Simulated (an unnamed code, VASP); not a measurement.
# One calculation of FeO, two programs

```
CELL_PARAMETERS angstrom
-1.63353 1.63353 2.12425
1.63353 -1.63353 2.12425
1.63353 1.63353 -2.12425
ATOMIC_POSITIONS crystal
Fe 0.00000 0.00000 0.00000
O 0.50000 0.50000 0.00000
```

Change from the starting cell: volume scaled by 1.06.

Alike in both runs: task single point; functional PBEsol; k mesh 12 × 12 × 12; occupations fermi-dirac, width 0.05 eV; collinear spin.

|  | VASP | unnamed code |
| --- | --- | --- |
| version | VASP 6.6.1 | unnamed code |
| potentials or method | VASP PAW PBE potentials, release 64 (Fe, O), cutoff 520 eV | all-electron LAPW, scalar-relativistic |

|  | VASP | unnamed code | unnamed code less VASP |
| --- | --- | --- | --- |
| gap on the k mesh at the Fermi level (eV) | none | none | - |
| pressure (GPa) | -22.4 | -22.4 | -0.02 |
| traceless stress, the component that is largest in VASP (GPa) | -0.07 | -0.33 | -0.269 |
| net moment per atom (μB) | 2.00 | 2.00 | +0.002 |
| size of the moment on the site where the two differ most (μB) | 0.29 | 0.30 | +0.018 |

VASP's potentials were made for PBE, not for PBEsol. Site moments also hang on the region over which each program counts them. A gap of «none» marks a metal or a gap that the smearing closes. The unnamed code ran all-electron here, and VASP with PAW potentials.

Cost of the runs:

- unnamed code: 10 s of wall time on 2 threads of an AMD EPYC 9R45 (Zen 5), started by `dft run input.yaml --threads 2 --pin off --max-ram 6144MiB --backend cpu --events-out ev --progress --plain --runs-dir out`.

Each time is that of a single run on a shared host, so it is rough. A run may also have computed things that aren't shown. The unnamed code was a development build. These times show the scale of the cost.
